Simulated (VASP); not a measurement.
# CrPb7S8 (Fm-3m) in VASP: single point with PBEsol+U

Aim: the single point of CrPb7S8 with PBEsol+U.

Everything below comes from runs of VASP 6.6.1. Logs are shortened: lines on timing, memory, paths and dates and some standing lists are left out, and cuts for length are marked.

### Step 1. The cell of the first run

The structure is cubic, space group Fm-3m (No. 225). Conventional cell: a = 11.847 Å, b = 11.847 Å, c = 11.847 Å, α = 90.00°, β = 90.00°, γ = 90.00°. Within 3.7 Å of Cr (site symmetry m-3m) lie 6 S at 2.81 Å. Within 3.9 Å of Pb (site symmetry mmm) lie 6 S at 2.96 to 2.97 Å. Within 4.2 Å of Pb (site symmetry m-3m) lie 6 S at 3.12 Å and 12 Pb at 4.19 Å. S (site symmetry -43m) has 6 Pb at 2.96 Å within 3.9 Å. S (site symmetry 4mm) has 1 Cr at 2.81 Å and 5 Pb at 2.97 to 3.12 Å within 3.7 Å.

### Step 2. Single point, PBEsol+U

The input, INCAR:

```
PREC = Accurate
ENCUT = 520
EDIFF = 1E-7
ISMEAR = 0
SIGMA = 0.05
LREAL = Auto
LASPH = T
NELM = 150
ALGO = Normal
ISIF = 2
LWAVE = F
LCHARG = F
LMAXMIX = 4
LDAU = T
LDAUTYPE = 2
LDAUL = 2 -1 -1
LDAUU = 3 0 0
LDAUJ = 0 0 0
LDAUPRINT = 1
GGA = PS
NBANDS = 93
```

The input, KPOINTS:

```
regular mesh
0
Gamma
  3 3 3
```

The input, POSCAR:

```
CrPb7S8
1.0
    0.0000000000      5.9237000000      5.9237000000
    5.9237000000      0.0000000000      5.9237000000
    5.9237000000      5.9237000000      0.0000000000
Cr Pb S
1 7 8
Direct
    0.0000000000      0.0000000000      1.0000000000
    0.0000000000      0.0000000000      0.5000000000
    0.0000000000      0.5000000000      0.0000000000
    0.0000000000      0.5000000000      0.5000000000
    0.5000000000      0.0000000000      0.0000000000
    0.5000000000      0.0000000000      0.5000000000
    0.5000000000      0.5000000000      0.0000000000
    0.5000000000      0.5000000000      0.5000000000
    0.2500000000      0.2500000000      0.2500000000
    0.2368516804      0.2368516804      0.7631483196
    0.2368516804      0.7631483196      0.2368516804
    0.2368516804      0.7631483196      0.7631483196
    0.7631483196      0.2368516804      0.2368516804
    0.7631483196      0.2368516804      0.7631483196
    0.7631483196      0.7631483196      0.2368516804
    0.7500000000      0.7500000000      0.7500000000
```

Potentials or basis: VASP PAW PBE potentials, release 64 (Cr_pv, Pb_d, S).

Started as:

```sh
$ cat potpaw_PBE.64/Cr_pv/POTCAR potpaw_PBE.64/Pb_d/POTCAR potpaw_PBE.64/S/POTCAR > POTCAR
$ mpirun -np 1 vasp_std > vasp.out
```

OUTCAR:

```text
PREC = Accurate
   ENCUT = 520
   EDIFF = 1E-7
   ISMEAR = 0
   LREAL = Auto
   LASPH = T
   NELM = 150
   ISIF = 2
   GGA = PS

 ion  position               nearest neighbor table
   1  0.000  0.000  0.000-  10 2.81  11 2.81  12 2.81  13 2.81  14 2.81  15 2.81
   2  0.000  0.000  0.500-   9 2.96  16 2.96  12 2.97  13 2.97  14 2.97  11 2.97
   3  0.000  0.500  0.000-   9 2.96  16 2.96  12 2.97  13 2.97  15 2.97  10 2.97
   4  0.000  0.500  0.500-   9 2.96  16 2.96  11 2.97  14 2.97  15 2.97  10 2.97
   5  0.500  0.000  0.000-   9 2.96  16 2.96  11 2.97  14 2.97  15 2.97  10 2.97
   6  0.500  0.000  0.500-   9 2.96  16 2.96  12 2.97  13 2.97  15 2.97  10 2.97
[... 8 lines left out ...]
  15  0.763  0.763  0.237-   1 2.81   3 2.97   4 2.97   5 2.97   6 2.97   8 3.12
  16  0.750  0.750  0.750-   2 2.96   3 2.96   4 2.96   5 2.96   6 2.96   7 2.96

  LATTYP: Found a face centered cubic cell.
 ALAT       =    11.8474000000

  Lattice vectors:

 A1 = (   0.0000000000,   5.9237000000,   5.9237000000)
 A2 = (   5.9237000000,   0.0000000000,   5.9237000000)
 A3 = (   5.9237000000,   5.9237000000,   0.0000000000)

Analysis of symmetry for initial positions (statically):
=====================================================================
 Subroutine PRICEL returns:
 Original cell was already a primitive cell.

 Routine SETGRP: Setting up the symmetry group for a
 face centered cubic supercell.

 Subroutine GETGRP returns: Found 48 space group operations
 (whereof 48 operations were pure point group operations)
 out of a pool of 48 trial point group operations.

The static configuration has the point symmetry O_h .

Analysis of symmetry for dynamics (positions and initial velocities):
=====================================================================
 Subroutine PRICEL returns:
 Original cell was already a primitive cell.

 Routine SETGRP: Setting up the symmetry group for a
 face centered cubic supercell.

 Subroutine GETGRP returns: Found 48 space group operations
 (whereof 48 operations were pure point group operations)
 out of a pool of 48 trial point group operations.

The dynamic configuration has the point symmetry O_h .

 Subroutine INISYM returns: Found 48 space group operations
 (whereof 48 operations are pure point group operations),
 and found     1 'primitive' translations

----------------------------------------------------------------------------------------

                                     Primitive cell

  volume of cell :     415.7279

  direct lattice vectors                    reciprocal lattice vectors
     0.000000000  5.923700000  5.923700000    -0.084406705  0.084406705  0.084406705
     5.923700000  0.000000000  5.923700000     0.084406705 -0.084406705  0.084406705
     5.923700000  5.923700000  0.000000000     0.084406705  0.084406705 -0.084406705

  length of vectors
     8.377376879  8.377376879  8.377376879     0.146196702  0.146196702  0.146196702

  position of ions in fractional coordinates (direct lattice)
     0.000000000  0.000000000  0.000000000
     0.000000000  0.000000000  0.500000000
     0.000000000  0.500000000  0.000000000
     0.000000000  0.500000000  0.500000000
     0.500000000  0.000000000  0.000000000
     0.500000000  0.000000000  0.500000000
[... 8 lines left out ...]
     0.763148320  0.763148320  0.236851680
     0.750000000  0.750000000  0.750000000

  ion indices of the primitive-cell ions
   primitive index   ion index
                 1           1
                 2           2
                 3           3
                 4           4
                 5           5
                 6           6
[... 53 lines left out ...]
   ISTART =      0    job   : 0-new  1-cont  2-samecut
   ICHARG =      2    charge: 1-file 2-atom 10-const
   ISPIN  =      1    spin polarized calculation?
   LNONCOLLINEAR =      F non collinear calculations
   LSORBIT =      F    spin-orbit coupling
   LASPH  =      T    aspherical Exc in radial PAW
   ENCUT  =  520.0 eV  38.22 Ry    6.18 a.u.  15.58 15.58 15.58*2*pi/ulx,y,z
   NELM   =    150;   NELMIN=  2; NELMDL= -5     # of ELM steps
   EDIFF  = 0.1E-06   stopping-criterion for ELM
   LREAL  =      T    real-space projection
   EDIFFG = 0.1E-05   stopping-criterion for IOM
   NSW    =      0    number of steps for IOM
   IBRION =     -1    ionic relax: 0-MD 1-quasi-New 2-CG
   NFREE  =      0    steps in history (QN), initial steepest desc. (CG)
   ISIF   =      2    stress and relaxation
   ISYM   =      2    0-nonsym 1-usesym 2-fastsym
   POTIM  = 0.5000    time-step for ionic-motion
   TEBEG  =    0.0;   TEEND  =   0.0 temperature during run
   PSTRESS=    0.0 pullay stress
   NELECT =     158.0000    total number of electrons
   NUPDOWN=      -1.0000    fix difference up-down
   EMIN   =  10.00;   EMAX   =-10.00  energy-range for DOS
   EFERMI =   0.00;   METHOD = LEGACY
   ISMEAR =     0;   SIGMA  =   0.05  broadening in eV -4-tet -1-fermi 0-gaus
   EFERMI_NEDOS =   21; number of points for ismear=-14 and -15
   IALGO  =     38    algorithm
   IMIX   =      4    mixing-type and parameters
     AMIX     =   0.40;   BMIX     =  1.00
     AMIX_MAG =   1.60;   BMIX_MAG =  1.00
  volume/ion in A,a.u.               =      25.98       175.34
  Fermi-wavevector in a.u.,A,eV,Ry     =   1.185835  2.240903 19.132565  1.406204
  Thomas-Fermi vector in A             =   2.322020
   LORBIT       =      0    0 simple, 1 ext, 2 COOP (PROOUT), +10 PAW based schemes
 LDA+U is selected, type is set to LDAUTYPE =  2
   angular momentum for each species LDAUL =     2   -1   -1
   U (eV)           for each species LDAUU =   3.0  0.0  0.0
   J (eV)           for each species LDAUJ =   0.0  0.0  0.0
   GGA     = PS    functional components
   LHFCALC =     F    Hartree Fock is set to
   AEXX    =    0.0000 exact exchange contribution
   IVDW    =     0    specifies the selected vdW correction
   LEPSILON=     F    determine dielectric tensor
   LRPA    =     F    only Hartree local field effects (RPA)
 non-spin polarized calculation
 Gauss-broadening in eV      SIGMA  =   0.05
  energy-cutoff  :      520.00
  volume of cell :      415.73
 maximum number of plane-waves:     11206
 NGX is ok and might be reduce to    64
   NGX = 31   NGY = 31   NGZ = 31

atom =   1  type =  1  l = 2

 onsite density matrix

spin component  1

  0.6194  0.0000  0.0000 -0.0000  0.0000
  0.0000  0.6194  0.0000 -0.0000 -0.0000
  0.0000  0.0000  0.0867  0.0000 -0.0000
 -0.0000 -0.0000  0.0000  0.6194 -0.0000
  0.0000 -0.0000 -0.0000 -0.0000  0.0867

spin component  2

  0.6194  0.0000  0.0000 -0.0000  0.0000
  0.0000  0.6194  0.0000 -0.0000 -0.0000
  0.0000  0.0000  0.0867  0.0000 -0.0000
 -0.0000 -0.0000  0.0000  0.6194 -0.0000
  0.0000 -0.0000 -0.0000 -0.0000  0.0867

 occupancies and eigenvectors

  o =  0.0867  v =  0.0000 -0.0000  0.0888  0.0000  0.9960  0.0000  0.0000  0.0000  0.0000  0.0000      0.0000  0.0000  0.0000  0.0000  0.0000  0.0000  0.0000  0.0000  0.0000  0.0000
  o =  0.0867  v =  0.0000  0.0000  0.0000  0.0000  0.0000  0.0000 -0.0000  0.0888  0.0000  0.9960      0.0000  0.0000  0.0000  0.0000  0.0000  0.0000  0.0000  0.0000  0.0000  0.0000
  o =  0.0867  v =  0.0000  0.0000  0.9960  0.0000 -0.0888  0.0000  0.0000  0.0000  0.0000  0.0000      0.0000  0.0000  0.0000  0.0000  0.0000  0.0000  0.0000  0.0000  0.0000  0.0000
  o =  0.0867  v =  0.0000  0.0000  0.0000  0.0000  0.0000  0.0000  0.0000  0.9960  0.0000 -0.0888      0.0000  0.0000  0.0000  0.0000  0.0000  0.0000  0.0000  0.0000  0.0000  0.0000
  o =  0.6194  v =  0.0000  0.0000  0.0000  0.0000  0.0000  0.0000 -0.1088  0.0000 -0.9941 -0.0000      0.0000  0.0000  0.0000  0.0000  0.0000  0.0000  0.0000  0.0000  0.0000  0.0000
  o =  0.6194  v =  0.0000 -0.1088  0.0000 -0.9941 -0.0000  0.0000  0.0000  0.0000  0.0000  0.0000      0.0000  0.0000  0.0000  0.0000  0.0000  0.0000  0.0000  0.0000  0.0000  0.0000
  o =  0.6194  v =  0.0000 -0.9941 -0.0000  0.1088 -0.0000  0.0000  0.0000  0.0000  0.0000  0.0000      0.0000  0.0000  0.0000  0.0000  0.0000  0.0000  0.0000  0.0000  0.0000  0.0000
  o =  0.6194  v =  0.0000  0.0000  0.0000  0.0000  0.0000  0.0000 -0.9941 -0.0000  0.1088 -0.0000      0.0000  0.0000  0.0000  0.0000  0.0000  0.0000  0.0000  0.0000  0.0000  0.0000
  o =  0.6194  v =  1.0000  0.0000  0.0000  0.0000  0.0000  0.0000  0.0000  0.0000  0.0000  0.0000      0.0000  0.0000  0.0000  0.0000  0.0000  0.0000  0.0000  0.0000  0.0000  0.0000
  o =  0.6194  v =  0.0000  0.0000  0.0000  0.0000  0.0000  1.0000  0.0000  0.0000  0.0000  0.0000      0.0000  0.0000  0.0000  0.0000  0.0000  0.0000  0.0000  0.0000  0.0000  0.0000

 number of electron     157.9999977 magnetization

 Free energy of the ion-electron system (eV)
  ---------------------------------------------------
  ext. energy  EPLUGINS =         0.00000000
  ---------------------------------------------------
  free energy    TOTEN  =       -74.80017903 eV

  energy without entropy =      -74.74269832  energy(sigma->0) =      -74.77143867

 E-fermi :   5.6682     XC(G=0):  -9.8178

 val. band max:        5.6603839129   @ k =  -0.3333   0.3333   0.0000
 cond. band min:       5.6796508448   @ k =   0.0000   0.0000   0.0000
 fundamental gap:      0.0192669319
 Fermi energy:         5.6682135115

 k-point     1 :       0.0000    0.0000    0.0000
  band No.  band energies     occupation
      1     -36.9856      2.00000
      2     -36.9856      2.00000
      3     -36.9856      2.00000
      4     -11.9977      2.00000
      5     -11.9977      2.00000
      6     -11.9855      2.00000
[... 365 lines left out ...]
     90       8.0113      0.00000
     91       8.3349      0.00000
 [bands above 91 left out]

------------------------ aborting loop because EDIFF is reached ----------------------------------------

  FORCE on cell =-STRESS in cart. coord.  units (eV):
  Direction    XX          YY          ZZ          XY          YZ          ZX
  --------------------------------------------------------------------------------------
  -------------------------------------------------------------------------------------
  Total      -10.7959208    -10.7959208    -10.7959208     -0.0000000      0.0000000     -0.0000000
  in kB      -41.6064926    -41.6064926    -41.6064926     -0.0000000      0.0000000     -0.0000000
  external PRESSURE =     -41.6064926 kB  Pullay stress =       0.0000000 kB

 VOLUME and BASIS-vectors are now :
 -----------------------------------------------------------------------------
  energy-cutoff  :      520.00
  volume of cell :      415.73
      direct lattice vectors                 reciprocal lattice vectors
     0.000000000  5.923700000  5.923700000    -0.084406705  0.084406705  0.084406705
     5.923700000  0.000000000  5.923700000     0.084406705 -0.084406705  0.084406705
     5.923700000  5.923700000  0.000000000     0.084406705  0.084406705 -0.084406705

 POSITION                                       TOTAL-FORCE (eV/Angst)
 -----------------------------------------------------------------------------------
      0.00000      0.00000      0.00000         0.000000     -0.000000     -0.000000
      2.96185      2.96185      0.00000         0.000000     -0.000000     -0.000000
      2.96185      0.00000      2.96185         0.000000      0.000000     -0.000000
      5.92370      2.96185      2.96185         0.000000     -0.000000     -0.000000
      0.00000      2.96185      2.96185         0.000000     -0.000000     -0.000000
      2.96185      5.92370      2.96185        -0.000000      0.000000     -0.000000
[... 8 lines left out ...]
      5.92370      5.92370      9.04132         0.000000      0.000000      0.358047
      8.88555      8.88555      8.88555        -0.000000     -0.000000     -0.000000
 -----------------------------------------------------------------------------------
    total drift:                                0.000000      0.000000      0.000000

  FREE ENERGIE OF THE ION-ELECTRON SYSTEM (eV)
  ---------------------------------------------------
  free  energy   TOTEN  =       -74.8001790319 eV

  energy  without entropy=      -74.7426983177  energy(sigma->0) =      -74.77143867
```

Wall time 11 min (1 thread of Intel Xeon Platinum 8259CL at 2.50GHz (Skylake/Cascade Lake), shared host); peak memory 0.6 GiB.

Results:

| Item | Value |
| --- | --- |
| Free energy | -74.8002 eV |
| Pressure | -4.2 GPa |
| Largest force | 0.358 eV/Å |
| Band gap on the k mesh | zero (bands 79 and 80 overlap by 0.22 eV) |

Forces in eV/Å, atoms in the order of the input:
```
Cr   0.000  0.000  0.000
Pb   0.000  0.000  0.000
Pb   0.000  0.000  0.000
Pb   0.000  0.000  0.000
Pb   0.000  0.000  0.000
Pb   0.000  0.000  0.000
Pb   0.000  0.000  0.000
Pb   0.000  0.000  0.000
S    0.000  0.000  0.000
S    0.000  0.000 -0.358
S    0.000 -0.358  0.000
S    0.358  0.000  0.000
S   -0.358  0.000  0.000
S    0.000  0.358  0.000
S    0.000  0.000  0.358
S    0.000  0.000  0.000
```

Eigenvalues of the final occupation matrices:
```tsv
site	spin	trace	eigenvalues
site 1 d	1	2.03	0.09 0.09 0.62 0.62 0.62
site 1 d	2	2.03	0.09 0.09 0.62 0.62 0.62
```

Caveat: the cell stands under tension; the PAW data sets were made with another functional, which shifts forces and pressure a little; spin-orbit coupling is left out, which moves the levels of the heavy elements; the run has no spin polarisation; U without spin polarisation on a metal has little footing. Spin polarisation is off, so any magnetic state and its effect on volume and gap are missing.
